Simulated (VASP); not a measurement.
# Nb in VASP: notebook, part 3 of 3

VASP 6.6.1. The steps go on from the part before.

**6. Single point, PBEsol (strain +0.030 along x and y, +0.030 along z)**

Contents of INCAR:

```
SYSTEM = Nb
  ALGO = Normal
  EDIFF = 1E-6
  ENCUT = 500
  GGA = PS
  GGA_COMPAT = .False.
  ISIF = 2
  ISMEAR = 0
  LASPH = .True.
  LCHARG = .False.
  LREAL = .False.
  LWAVE = .False.
  NBANDS = 12
  NELM = 120
  PREC = Accurate
  SIGMA = 0.15
```

Contents of KPOINTS:

```
k-points
0
Gamma
  20 20 20
  0 0 0
```

Contents of POSCAR:

```
Nb
1.0
    0.0000000000      2.1784500000      2.1784500000
    2.1784500000      0.0000000000      2.1784500000
    2.1784500000      2.1784500000      0.0000000000
Nb
1
Direct
    0.0000000000      0.0000000000      0.0000000000
```

Potentials or basis: VASP PAW PBE potentials, release 64 (Nb_sv).

The run is started by

```sh
$ cat potpaw_PBE.64/Nb_sv/POTCAR > POTCAR
$ mpirun -np 1 vasp_std > vasp.out
```

OUTCAR:

```text
SYSTEM = Nb
   EDIFF = 1E-6
   ENCUT = 500
   GGA = PS
   ISIF = 2
   ISMEAR = 0
   LASPH = .True.
   LREAL = .False.
   NELM = 120
   PREC = Accurate

 ion  position               nearest neighbor table
   1  0.000  0.000  0.000-

  LATTYP: Found a face centered cubic cell.
 ALAT       =     4.3569000000

  Lattice vectors:

 A1 = (   0.0000000000,   2.1784500000,   2.1784500000)
 A2 = (   2.1784500000,   0.0000000000,   2.1784500000)
 A3 = (   2.1784500000,   2.1784500000,   0.0000000000)

Analysis of symmetry for initial positions (statically):
=====================================================================
 Subroutine PRICEL returns:
 Original cell was already a primitive cell.

 Routine SETGRP: Setting up the symmetry group for a
 face centered cubic supercell.

 Subroutine GETGRP returns: Found 48 space group operations
 (whereof 48 operations were pure point group operations)
 out of a pool of 48 trial point group operations.

The static configuration has the point symmetry O_h .

Analysis of symmetry for dynamics (positions and initial velocities):
=====================================================================
 Subroutine PRICEL returns:
 Original cell was already a primitive cell.

 Routine SETGRP: Setting up the symmetry group for a
 face centered cubic supercell.

 Subroutine GETGRP returns: Found 48 space group operations
 (whereof 48 operations were pure point group operations)
 out of a pool of 48 trial point group operations.

The dynamic configuration has the point symmetry O_h .

 Subroutine INISYM returns: Found 48 space group operations
 (whereof 48 operations are pure point group operations),
 and found     1 'primitive' translations

----------------------------------------------------------------------------------------

                                     Primitive cell

  volume of cell :      20.6763

  direct lattice vectors                    reciprocal lattice vectors
     0.000000000  2.178450000  2.178450000    -0.229520990  0.229520990  0.229520990
     2.178450000  0.000000000  2.178450000     0.229520990 -0.229520990  0.229520990
     2.178450000  2.178450000  0.000000000     0.229520990  0.229520990 -0.229520990

  length of vectors
     3.080793535  3.080793535  3.080793535     0.397542016  0.397542016  0.397542016

  position of ions in fractional coordinates (direct lattice)
     0.000000000  0.000000000  0.000000000

  ion indices of the primitive-cell ions
   primitive index   ion index
                 1           1

----------------------------------------------------------------------------------------

 KPOINTS: k-points

Automatic generation of k-mesh.
 Grid dimensions read from file:
 generate k-points for:   20   20   20

 Generating k-lattice:

  Cartesian coordinates                     Fractional coordinates (reciprocal lattice)
    -0.011476049  0.011476049  0.011476049     0.050000000  0.000000000  0.000000000
     0.011476049 -0.011476049  0.011476049     0.000000000  0.050000000  0.000000000
     0.011476049  0.011476049 -0.011476049     0.000000000  0.000000000  0.050000000

  Length of vectors
     0.019877101  0.019877101  0.019877101

  Shift w.r.t. Gamma in fractional coordinates (k-lattice)
     0.000000000  0.000000000  0.000000000

 Subroutine IBZKPT returns following result:
 ===========================================

 Found    256 irreducible k-points:

 Following reciprocal coordinates:
            Coordinates               Weight
  0.000000  0.000000  0.000000      1.000000
  0.050000  0.000000  0.000000      8.000000
  0.100000  0.000000  0.000000      8.000000
  0.150000  0.000000  0.000000      8.000000
  0.200000  0.000000  0.000000      8.000000
  0.250000  0.000000  0.000000      8.000000
[... 16 lines left out ...]
 -0.400000  0.050000  0.000000     24.000000
 -0.350000  0.050000  0.000000     24.000000
 [... further k-points ...]
   k-points           NKPTS =    256   k-points in BZ     NKDIM =    256   number of bands    NBANDS=     12
   number of dos      NEDOS =    301   number of ions     NIONS =      1
   total plane-waves  NPLWV =  13824
   dimension x,y,z NGX =    24 NGY =   24 NGZ =   24
   dimension x,y,z NGXF=    48 NGYF=   48 NGZF=   48
   ions per type =               1
   NGX,Y,Z   is equivalent  to a cutoff of  12.95, 12.95, 12.95 a.u.
   NGXF,Y,Z  is equivalent  to a cutoff of  25.90, 25.90, 25.90 a.u.
 SYSTEM =  Nb
   PREC   = accura    normal or accurate (medium, high low for compatibility)
   ISTART =      0    job   : 0-new  1-cont  2-samecut
   ICHARG =      2    charge: 1-file 2-atom 10-const
   ISPIN  =      1    spin polarized calculation?
   LNONCOLLINEAR =      F non collinear calculations
   LSORBIT =      F    spin-orbit coupling
   LASPH  =      T    aspherical Exc in radial PAW
   ENCUT  =  500.0 eV  36.75 Ry    6.06 a.u.   5.62  5.62  5.62*2*pi/ulx,y,z
   NELM   =    120;   NELMIN=  2; NELMDL= -5     # of ELM steps
   EDIFF  = 0.1E-05   stopping-criterion for ELM
   LREAL  =      F    real-space projection
   EDIFFG = 0.1E-04   stopping-criterion for IOM
   NSW    =      0    number of steps for IOM
   IBRION =     -1    ionic relax: 0-MD 1-quasi-New 2-CG
   NFREE  =      0    steps in history (QN), initial steepest desc. (CG)
   ISIF   =      2    stress and relaxation
   ISYM   =      2    0-nonsym 1-usesym 2-fastsym
   POTIM  = 0.5000    time-step for ionic-motion
   TEBEG  =    0.0;   TEEND  =   0.0 temperature during run
   PSTRESS=    0.0 pullay stress
   NELECT =      13.0000    total number of electrons
   NUPDOWN=      -1.0000    fix difference up-down
   EMIN   =  10.00;   EMAX   =-10.00  energy-range for DOS
   EFERMI =   0.00;   METHOD = LEGACY
   ISMEAR =     0;   SIGMA  =   0.15  broadening in eV -4-tet -1-fermi 0-gaus
   EFERMI_NEDOS =   21; number of points for ismear=-14 and -15
   IALGO  =     38    algorithm
   IMIX   =      4    mixing-type and parameters
     AMIX     =   0.40;   BMIX     =  1.00
     AMIX_MAG =   1.60;   BMIX_MAG =  1.00
  volume/ion in A,a.u.               =      20.68       139.53
  Fermi-wavevector in a.u.,A,eV,Ry     =   1.402485  2.650313 26.762188  1.966965
  Thomas-Fermi vector in A             =   2.525242
   LORBIT       =      0    0 simple, 1 ext, 2 COOP (PROOUT), +10 PAW based schemes
   GGA     = PS    functional components
   LHFCALC =     F    Hartree Fock is set to
   AEXX    =    0.0000 exact exchange contribution
   IVDW    =     0    specifies the selected vdW correction
   LEPSILON=     F    determine dielectric tensor
   LRPA    =     F    only Hartree local field effects (RPA)
 non-spin polarized calculation
 Gauss-broadening in eV      SIGMA  =   0.15
  energy-cutoff  :      500.00
  volume of cell :       20.68
 maximum number of plane-waves:       544
   NGX = 11   NGY = 11   NGZ = 11

 number of electron      13.0000001 magnetization

 Free energy of the ion-electron system (eV)
  ---------------------------------------------------
  ext. energy  EPLUGINS =         0.00000000
  ---------------------------------------------------
  free energy    TOTEN  =       -10.45315081 eV

  energy without entropy =      -10.43456576  energy(sigma->0) =      -10.44385828

 E-fermi :   9.5469     XC(G=0): -11.9333

 val. band max:        9.5388041443   @ k =  -0.4500   0.2000   0.1000
 cond. band min:       9.5578411644   @ k =  -0.4500   0.2000   0.0000
 fundamental gap:      0.0190370201
 Fermi energy:         9.5468707572

 k-point     1 :       0.0000    0.0000    0.0000
  band No.  band energies     occupation
      1     -45.2858      2.00000
      2     -20.8446      2.00000
      3     -20.8446      2.00000
      4     -20.8446      2.00000
      5       3.5527      2.00000
      6       9.6939      0.16569
      7       9.6939      0.16569
      8       9.6939      0.16569
      9      11.9506      0.00000
     10      11.9506      0.00000
     11      21.2500      0.00000
     12      25.5714      0.00000
[... 331 lines left out ...]
 k-point    24 :      -0.3500    0.0500    0.0000
  band No.  band energies     occupation
      1     -45.1762      2.00000
      2     -21.5748      2.00000
      3     -20.9652      2.00000
      4     -20.9359      2.00000
      5       6.0370      2.00000
      6       9.4725      1.51670
      7       9.6775      0.21827
      8       9.7698      0.03555
      9      12.7344      0.00000
     10      13.3521      0.00000
     11      19.9225      0.00000
     12      22.2806      0.00000

 [... further k-points ...]

------------------------ aborting loop because EDIFF is reached ----------------------------------------

  FORCE on cell =-STRESS in cart. coord.  units (eV):
  Direction    XX          YY          ZZ          XY          YZ          ZX
  --------------------------------------------------------------------------------------
  -------------------------------------------------------------------------------------
  Total       -2.3564629     -2.3564629     -2.3564629      0.0000000      0.0000000     -0.0000000
  in kB     -182.5990007   -182.5990007   -182.5990007      0.0000000      0.0000000     -0.0000000
  external PRESSURE =    -182.5990007 kB  Pullay stress =       0.0000000 kB

 VOLUME and BASIS-vectors are now :
 -----------------------------------------------------------------------------
  energy-cutoff  :      500.00
  volume of cell :       20.68
      direct lattice vectors                 reciprocal lattice vectors
     0.000000000  2.178450000  2.178450000    -0.229520990  0.229520990  0.229520990
     2.178450000  0.000000000  2.178450000     0.229520990 -0.229520990  0.229520990
     2.178450000  2.178450000  0.000000000     0.229520990  0.229520990 -0.229520990

 POSITION                                       TOTAL-FORCE (eV/Angst)
 -----------------------------------------------------------------------------------
      0.00000      0.00000      0.00000         0.000000      0.000000     -0.000000
 -----------------------------------------------------------------------------------
    total drift:                                0.000000      0.000000     -0.000000

  FREE ENERGIE OF THE ION-ELECTRON SYSTEM (eV)
  ---------------------------------------------------
  free  energy   TOTEN  =       -10.4531508062 eV

  energy  without entropy=      -10.4345657597  energy(sigma->0) =      -10.44385828
```

OSZICAR:

```text
N       E                     dE             d eps       ncg     rms          rms(c)
DAV:   1     0.107911629267E+03    0.10791E+03   -0.69968E+03  6184   0.103E+03
DAV:   2    -0.647892078529E+01   -0.11439E+03   -0.11065E+03  6848   0.371E+02
DAV:   3    -0.108361803112E+02   -0.43573E+01   -0.41689E+01  9000   0.619E+01
DAV:   4    -0.111061644074E+02   -0.26998E+00   -0.26795E+00  8568   0.141E+01
DAV:   5    -0.111148567347E+02   -0.86923E-02   -0.86875E-02  9112   0.216E+00    0.616E+00
DAV:   6    -0.105245879674E+02    0.59027E+00   -0.90932E-01  9760   0.111E+01    0.210E+00
DAV:   7    -0.104513672898E+02    0.73221E-01   -0.23351E-01 10128   0.544E+00    0.102E+00
DAV:   8    -0.104531396822E+02   -0.17724E-02   -0.12950E-02  7464   0.147E+00    0.648E-02
DAV:   9    -0.104531384383E+02    0.12439E-05   -0.91929E-04 10380   0.343E-01    0.198E-02
DAV:  10    -0.104531509760E+02   -0.12538E-04   -0.13411E-05  7584   0.469E-02    0.836E-03
DAV:  11    -0.104531508062E+02    0.16987E-06   -0.79042E-06 10024   0.359E-02
   1 F= -.10453151E+02 E0= -.10443858E+02  d E =-.185850E-01
```

stdout:

```text
POSCAR found type information on POSCAR Nb
 POSCAR found :  1 types and       1 ions
 scaLAPACK will be used
 -----------------------------------------------------------------------------
|                                                                             |
|                                                                             |
|     You enforced a specific xc type in the INCAR file but a different       |
|     I HOPE YOU KNOW WHAT YOU ARE DOING!                                     |
|                                                                             |
 -----------------------------------------------------------------------------

 LDA part: xc-table for (Slater+PW92), standard interpolation
 POSCAR, INCAR and KPOINTS ok, starting setup
 FFT: planning ... GRIDC
 FFT: planning ... GRID_SOFT
 FFT: planning ... GRID
 WAVECAR not read
 entering main loop
```

Wall time 38 s (1 thread of Intel Xeon 8481C, shared host); peak memory 0.18 GiB.

What came out:

| Property | Result |
| --- | --- |
| Free energy | -10.4532 eV |
| Pressure | -18.3 GPa |
| Band gap on the k mesh | zero (an odd number of electrons rules out a gap without spin polarisation) |

Levels at points of the mesh, in eV from the Fermi level:
| k point | band 3 | band 4 | band 5 | band 6 | band 7 | band 8 | band 9 | band 10 |
| --- | --- | --- | --- | --- | --- | --- | --- | --- |
| (0.00, 0.00, 0.00) | -30.39 | -30.39 | -5.99 | 0.15 | 0.15 | 0.15 | 2.40 | 2.40 |
| (0.50, 0.00, 0.00) | -30.51 | -30.51 | -3.50 | -0.01 | -0.01 | 1.06 | 4.12 | 4.12 |
| (0.50, 0.50, 0.00) | -30.70 | -30.70 | -3.57 | -2.88 | 3.06 | 4.09 | 4.61 | 4.61 |

Caveat: the cell differs from its parent crystal (strain +0.030 along x and y, +0.030 along z); the cell stands under tension; the PAW data sets were made with another functional, which shifts forces and pressure a little.

**7. The runs side by side**

| cell | gap on the mesh (eV) | pressure (GPa) |
| --- | --- | --- |
| a = 2.969, b = 2.969, c = 2.991 Å, angles 59.8, 59.8, 60.5°, 1 atom | none | -5.0 |
| a = 2.947, b = 2.947, c = 2.991 Å, angles 59.5, 59.5, 61.0°, 1 atom | none | -2.6 |
| a = 2.901 Å, angles 60.0°, 1 atom | none | 8.9 |
| a = 2.992, b = 2.992, c = 2.901 Å, angles 61.0, 61.0, 58.0°, 1 atom | none | -2.9 |
| a = 3.081 Å, angles 60.0°, 1 atom | none | -18.3 |

Alike in all rows: task single point; level PBEsol; potentials or basis VASP PAW PBE potentials, release 64 (Nb_sv); no spin polarisation; k mesh 20 × 20 × 20; cutoff (eV) 500; smearing gaussian 0.15 eV.

Caveats: the PAW data sets were made with another functional, which shifts forces and pressure a little; the cell stands under tension (at least some runs); the stress differs along the axes, from -8 to 0 GPa (at least some runs); the cell stands under pressure (at least some runs); the stress differs along the axes, from -7 to 6 GPa (at least some runs).

Absolute energies hang on the potentials; compare differences alone.
